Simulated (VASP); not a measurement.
# S (I4/mmm) in VASP: a series of runs

Runs on S. Level: PBEsol. Tasks: single point.

All numbers are computed with VASP 6.6.1; they aren't measurements. Logs are shortened: lines on timing, memory, paths and dates and some standing lists are left out, and cuts for length are marked.

### Step 1. The cell of the first run

Symmetry: I4/mmm, No. 139, tetragonal system. The conventional cell has a = 2.891 Å, b = 2.891 Å, c = 4.188 Å, α = 90.00°, β = 90.00°, γ = 90.00°. Within 3.8 Å of S (site symmetry 4/mmm) lie 12 S at 2.89 to 2.93 Å.

### Step 2. Single point, PBEsol (strain +0.025 along x and y, +0.050 along z)

The input, INCAR:

```
PREC = Accurate ; ENCUT = 520
EDIFF = 1E-6 ; ISMEAR = 0
SIGMA = 0.15 ; LREAL = False
LASPH = True ; NELM = 80
ALGO = Normal ; ISIF = 2
LWAVE = False ; LCHARG = False
GGA = PS ; NBANDS = 9
```

The input, KPOINTS:

```
Automatic mesh
0
Gamma
  20 20 20
```

The input, POSCAR:

```
S
1.0
    0.0000000000      2.0442091026      2.0940678612
    2.0442091026      0.0000000000      2.0940678612
    2.0442091026      2.0442091026      0.0000000000
S
1
Direct
    0.0000000000      0.0000000000      0.0000000000
```

Potentials or basis: VASP PAW PBE potentials, release 64 (S).

The run is started by

```sh
$ cat potpaw_PBE.64/S/POTCAR > POTCAR
$ mpirun -np 1 vasp_std > vasp.out
```

OUTCAR:

```text
PREC = Accurate
   ENCUT = 520
   EDIFF = 1E-6
   ISMEAR = 0
   LREAL = False
   LASPH = True
   NELM = 80
   ISIF = 2
   GGA = PS

 ion  position               nearest neighbor table
   1  0.000  0.000  0.000-

  LATTYP: Found a body centered tetragonal cell.
 ALAT       =     2.8909482372
 C/A-ratio  =     1.4487065761

  Lattice vectors:

 A1 = (  -2.0442091026,   0.0000000000,   2.0940678612)
 A2 = (   2.0442091026,   0.0000000000,   2.0940678612)
 A3 = (   0.0000000000,   2.0442091026,  -2.0940678612)

Analysis of symmetry for initial positions (statically):
=====================================================================
 Subroutine PRICEL returns:
 Original cell was already a primitive cell.

 Routine SETGRP: Setting up the symmetry group for a
 body centered tetragonal supercell.

 Subroutine GETGRP returns: Found 16 space group operations
 (whereof 16 operations were pure point group operations)
 out of a pool of 16 trial point group operations.

The static configuration has the point symmetry D_4h.

Analysis of symmetry for dynamics (positions and initial velocities):
=====================================================================
 Subroutine PRICEL returns:
 Original cell was already a primitive cell.

 Routine SETGRP: Setting up the symmetry group for a
 body centered tetragonal supercell.

 Subroutine GETGRP returns: Found 16 space group operations
 (whereof 16 operations were pure point group operations)
 out of a pool of 16 trial point group operations.

The dynamic configuration has the point symmetry D_4h.

 Subroutine INISYM returns: Found 16 space group operations
 (whereof 16 operations are pure point group operations),
 and found     1 'primitive' translations

----------------------------------------------------------------------------------------

                                     Primitive cell

  volume of cell :      17.5013

  direct lattice vectors                    reciprocal lattice vectors
     0.000000000  2.044209103  2.094067861    -0.244593373  0.244593373  0.238769721
     2.044209103  0.000000000  2.094067861     0.244593373 -0.244593373  0.238769721
     2.044209103  2.044209103  0.000000000     0.244593373  0.244593373 -0.238769721

  length of vectors
[... 80 lines left out ...]
   EDIFF  = 0.1E-05   stopping-criterion for ELM
   LREAL  =      F    real-space projection
   EDIFFG = 0.1E-04   stopping-criterion for IOM
   NSW    =      0    number of steps for IOM
   IBRION =     -1    ionic relax: 0-MD 1-quasi-New 2-CG
   NFREE  =      0    steps in history (QN), initial steepest desc. (CG)
   ISIF   =      2    stress and relaxation
   ISYM   =      2    0-nonsym 1-usesym 2-fastsym
   POTIM  = 0.5000    time-step for ionic-motion
   TEBEG  =    0.0;   TEEND  =   0.0 temperature during run
   PSTRESS=    0.0 pullay stress
   NELECT =       6.0000    total number of electrons
   NUPDOWN=      -1.0000    fix difference up-down
   EMIN   =  10.00;   EMAX   =-10.00  energy-range for DOS
   EFERMI =   0.00;   METHOD = LEGACY
   ISMEAR =     0;   SIGMA  =   0.15  broadening in eV -4-tet -1-fermi 0-gaus
   EFERMI_NEDOS =   21; number of points for ismear=-14 and -15
   IALGO  =     38    algorithm
   IMIX   =      4    mixing-type and parameters
     AMIX     =   0.40;   BMIX     =  1.00
     AMIX_MAG =   1.60;   BMIX_MAG =  1.00
  volume/ion in A,a.u.               =      17.50       118.10
  Fermi-wavevector in a.u.,A,eV,Ry     =   1.145781  2.165211 17.861907  1.312813
  Thomas-Fermi vector in A             =   2.282468
   LORBIT       =      0    0 simple, 1 ext, 2 COOP (PROOUT), +10 PAW based schemes
   GGA     = PS    functional components
   LHFCALC =     F    Hartree Fock is set to
   AEXX    =    0.0000 exact exchange contribution
   IVDW    =     0    specifies the selected vdW correction
   LEPSILON=     F    determine dielectric tensor
   LRPA    =     F    only Hartree local field effects (RPA)
 non-spin polarized calculation
 Gauss-broadening in eV      SIGMA  =   0.15
  energy-cutoff  :      520.00
  volume of cell :       17.50
 maximum number of plane-waves:       495
 NGX is ok and might be reduce to    24

 number of electron       6.0000001 magnetization

 Free energy of the ion-electron system (eV)
  ---------------------------------------------------
  ext. energy  EPLUGINS =         0.00000000
  ---------------------------------------------------
  free energy    TOTEN  =        -3.24293080 eV

  energy without entropy =       -3.23180962  energy(sigma->0) =       -3.23737021

 E-fermi :   6.0033     XC(G=0): -10.8475

 val. band max:        6.0027120688   @ k =  -0.2500   0.1500   0.0500
 cond. band min:       6.0042233289   @ k =   0.3500   0.2000   0.1000
 fundamental gap:      0.0015112600
 Fermi energy:         6.0032860032

 k-point     1 :       0.0000    0.0000    0.0000
  band No.  band energies     occupation
      1      -9.7693      2.00000
      2       8.7109      0.00000
      3       8.7363      0.00000
      4       8.7363      0.00000
      5      17.8646      0.00000
      6      18.1679      0.00000
      7      18.1679      0.00000
      8      18.7310      0.00000
      9      22.6397      0.00000
[... 265 lines left out ...]
 k-point    24 :      -0.3500    0.0500    0.0000
  band No.  band energies     occupation
      1      -7.1642      2.00000
      2       1.0362      2.00000
      3       7.2144      0.00000
      4       7.9800      0.00000
      5      15.5510      0.00000
      6      17.5509      0.00000
      7      17.9843      0.00000
      8      22.9243      0.00000
      9      24.1173      0.00000

 [... further k-points ...]

------------------------ aborting loop because EDIFF is reached ----------------------------------------

  FORCE on cell =-STRESS in cart. coord.  units (eV):
  Direction    XX          YY          ZZ          XY          YZ          ZX
  --------------------------------------------------------------------------------------
  -------------------------------------------------------------------------------------
  Total       -1.2614077     -1.2614077     -1.0495992      0.0000000      0.0000000      0.0000000
  in kB     -115.4767803   -115.4767803    -96.0865738      0.0000000      0.0000000      0.0000000
  external PRESSURE =    -109.0133781 kB  Pullay stress =       0.0000000 kB

 VOLUME and BASIS-vectors are now :
 -----------------------------------------------------------------------------
  energy-cutoff  :      520.00
  volume of cell :       17.50
      direct lattice vectors                 reciprocal lattice vectors
     0.000000000  2.044209103  2.094067861    -0.244593373  0.244593373  0.238769721
     2.044209103  0.000000000  2.094067861     0.244593373 -0.244593373  0.238769721
     2.044209103  2.044209103  0.000000000     0.244593373  0.244593373 -0.238769721

 POSITION                                       TOTAL-FORCE (eV/Angst)
 -----------------------------------------------------------------------------------
      0.00000      0.00000      0.00000        -0.000000      0.000000      0.000000
 -----------------------------------------------------------------------------------
    total drift:                                0.000000     -0.000000     -0.000000

  FREE ENERGIE OF THE ION-ELECTRON SYSTEM (eV)
  ---------------------------------------------------
  free  energy   TOTEN  =        -3.2429308047 eV

  energy  without entropy=       -3.2318096228  energy(sigma->0) =       -3.23737021
```

OSZICAR:

```text
N       E                     dE             d eps       ncg     rms          rms(c)
DAV:   1     0.764135957238E+01    0.76414E+01   -0.28323E+03 11755   0.550E+02
DAV:   2    -0.301035824261E+01   -0.10652E+02   -0.10257E+02 17002   0.751E+01
DAV:   3    -0.325415518760E+01   -0.24380E+00   -0.23726E+00 13569   0.997E+00
DAV:   4    -0.325492482376E+01   -0.76964E-03   -0.76935E-03 16223   0.651E-01
DAV:   5    -0.325492604081E+01   -0.12170E-05   -0.12175E-05 13847   0.207E-02    0.623E+00
DAV:   6    -0.324529718524E+01    0.96289E-02   -0.11611E-02 12419   0.543E-01    0.371E+00
DAV:   7    -0.324309281597E+01    0.22044E-02   -0.15516E-02 12230   0.642E-01    0.246E-01
DAV:   8    -0.324293073600E+01    0.16208E-03   -0.74994E-04 12405   0.142E-01    0.317E-02
DAV:   9    -0.324293080469E+01   -0.68688E-07   -0.56316E-06 13649   0.190E-02
   1 F= -.32429308E+01 E0= -.32373702E+01  d E =-.111212E-01
```

Run time: 43 s. Hardware: 1 thread of Intel Xeon Platinum 8259CL at 2.50GHz (Skylake/Cascade Lake), shared host; peak memory 0.2 GiB.

What came out:

```yaml
Free_energy: -3.2429 eV
Pressure: -10.9 GPa
Band_gap_on_the_k_mesh: zero (bands 3 and 4 overlap by 4.93 eV)
```

Levels at points of the mesh, in eV from the Fermi level:
```
           k point  band 1  band 2  band 3  band 4  band 5  band 6
(0.00, 0.00, 0.00)  -15.77    2.71    2.73    2.73   11.86   12.16
(0.50, 0.00, 0.00)  -12.25   -6.61    1.46    1.75    9.04   11.14
(0.50, 0.50, 0.00)  -11.07   -5.83   -0.57   -0.57    5.72    6.36
(0.50, 0.00, 0.50)  -10.81   -5.67   -0.95   -0.73    5.42    6.18
```

Caveat: the cell differs from its parent crystal (strain +0.025 along x and y, +0.050 along z); the cell stands under tension; the PAW data sets were made with another functional, which shifts forces and pressure a little.

### Step 3. Single point, PBEsol (strain +0.050 along x and y, +0.025 along z)

The input, INCAR:

```
ALGO = Normal
EDIFF = 1E-6
ENCUT = 520
GGA = PS
ISIF = 2
ISMEAR = 0
LASPH = True
LCHARG = False
LREAL = False
LWAVE = False
NBANDS = 9
NELM = 60
PREC = Accurate
SIGMA = 0.15
```

The input, KPOINTS:

```
k-points
0
Gamma
  20 20 20
```

The input, POSCAR:

```
S
1.0
    0.0000000000      2.0940678612      2.0442091026
    2.0940678612      0.0000000000      2.0442091026
    2.0940678612      2.0940678612      0.0000000000
S
1
Direct
    0.0000000000      0.0000000000      0.0000000000
```

Potentials or basis: VASP PAW PBE potentials, release 64 (S).

The run is started by

```sh
$ cat potpaw_PBE.64/S/POTCAR > POTCAR
$ mpirun -np 1 vasp_std > vasp.out
```

It took 42 s on 1 thread of Intel Xeon Platinum 8259CL at 2.50GHz (Skylake/Cascade Lake), shared host; peak memory 0.2 GiB.

Results (log left out):

* Free energy: -3.2127 eV
* Pressure: -11.9 GPa
* Band gap on the k mesh: zero (bands 3 and 4 overlap by 4.77 eV)

Stress tensor (GPa, compression positive):
```
-11.30   0.00   0.00
  0.00 -11.30   0.00
  0.00   0.00 -13.09
```

Levels at points of the mesh, in eV from the Fermi level:
| k point | band 1 | band 2 | band 3 | band 4 | band 5 | band 6 | band 7 | band 8 |
| --- | --- | --- | --- | --- | --- | --- | --- | --- |
| (0.00, 0.00, 0.00) | -15.56 | 2.61 | 2.61 | 2.63 | 11.96 | 11.96 | 12.25 | 12.40 |
| (0.50, 0.00, 0.00) | -12.18 | -6.42 | 1.41 | 1.67 | 8.98 | 11.11 | 11.58 | 16.41 |
| (0.50, 0.50, 0.00) | -10.72 | -5.44 | -0.91 | -0.91 | 5.40 | 6.21 | 20.84 | 22.07 |
| (0.50, 0.00, 0.50) | -10.96 | -5.61 | -0.74 | -0.54 | 5.67 | 6.40 | 20.90 | 21.80 |

Caveat: the cell differs from its parent crystal (strain +0.050 along x and y, +0.025 along z); the cell stands under tension; the PAW data sets were made with another functional, which shifts forces and pressure a little.
